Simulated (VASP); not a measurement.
Ta4C3, 7 atoms in the cell. It takes space group Pm-3m (No. 221, cubic). Conventional cell: a = 4.404 Å, b = 4.404 Å, c = 4.404 Å, α = 90.00°, β = 90.00°, γ = 90.00°. Ta (site symmetry 4/mmm) has 4 C at 2.20 Å within 2.9 Å. Ta (site symmetry m-3m) has 6 C at 2.20 Å within 2.9 Å. C (site symmetry 4/mmm) has 6 Ta at 2.20 Å within 2.9 Å. 

* Program: VASP 6.6.1
* Task: relaxation of cell and atoms
* Functional: PBEsol
* Potentials or basis: VASP PAW PBE potentials, release 64 (Ta_pv, C)
* Cutoff: 600 eV
* k mesh: 8 × 8 × 8
* Occupations: gaussian, width 0.1 eV
* Spin: no spin polarisation
* Dipole correction: no
* Further INCAR settings: ALGO = Normal; EDIFF = 1e-07; IBRION = 2; EDIFFG = -0.005; NSW = 100; ISIF = 3

Potentials or basis: VASP PAW PBE potentials, release 64 (Ta_pv, C).

Run with:

```bash
$ cat potpaw_PBE.64/Ta_pv/POTCAR potpaw_PBE.64/C/POTCAR > POTCAR
$ mpirun -np 1 vasp_std > vasp.out
```

Hardware: 1 thread of Intel Xeon 8481C, on a shared host.

Q: Estimate the wall time of this run.

A: Run time: 2.2 min on 1 thread of Intel Xeon 8481C, on a shared host, peak memory 0.28 GiB. Counts: scf iterations 31, k points 35, ion steps 3.
